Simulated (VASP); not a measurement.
Set up this calculation in VASP 6.6.1, as the native input.

```
Task                   : single point
Functional             : PBE
Potentials or basis    : VASP PAW PBE potentials, release 64 (Se)
Cutoff                 : 520 eV
k mesh                 : 15 × 15 × 15
Occupations            : fermi-dirac, width 0.0612256 eV
Spin                   : no spin polarisation
Dipole correction      : no
Further INCAR settings : ALGO = Normal; EDIFF = 1e-07; NBANDS = 13
```

The structure of Se lies in POSCAR:

```
Se
1.0
    0.0000000000      3.1452115472      3.1452115472
    3.1452115472      0.0000000000      3.1452115472
    3.1452115472      3.1452115472      0.0000000000
Se
2
Direct
    0.0000000000      0.0000000000      0.0000000000
    0.2500000000      0.2500000000      0.2500000000
```

This isn't the form of Se at room conditions, which is trigonal, of chains.

One way to write it, as run:

INCAR

```
ALGO = Normal ; EDIFF = 1E-7
ENCUT = 520 ; GGA = PE
ISIF = 2 ; ISMEAR = -1
LASPH = T ; LCHARG = T
LELF = T ; LREAL = F
LVHAR = T ; LWAVE = F
NBANDS = 13 ; NELM = 60
PREC = Accurate ; SIGMA = 0.06122561905347299
```

KPOINTS

```
k-points
0
Gamma
  15 15 15
```

Potentials or basis: VASP PAW PBE potentials, release 64 (Se).

Run with:

```bash
$ cat potpaw_PBE.64/Se/POTCAR > POTCAR
$ mpirun -np 1 vasp_std > vasp.out
```

Results of the run:

```json
{
  "Pressure": "0.8 GPa",
  "Band gap on the k mesh": "zero (bands 6 and 7 overlap by 1.07 eV)"
}
```

Wall time 52 s on 1 thread of AMD EPYC 9R45 96-Core Processor (Zen 5), with other jobs on the host, peak memory 0.21 GiB.
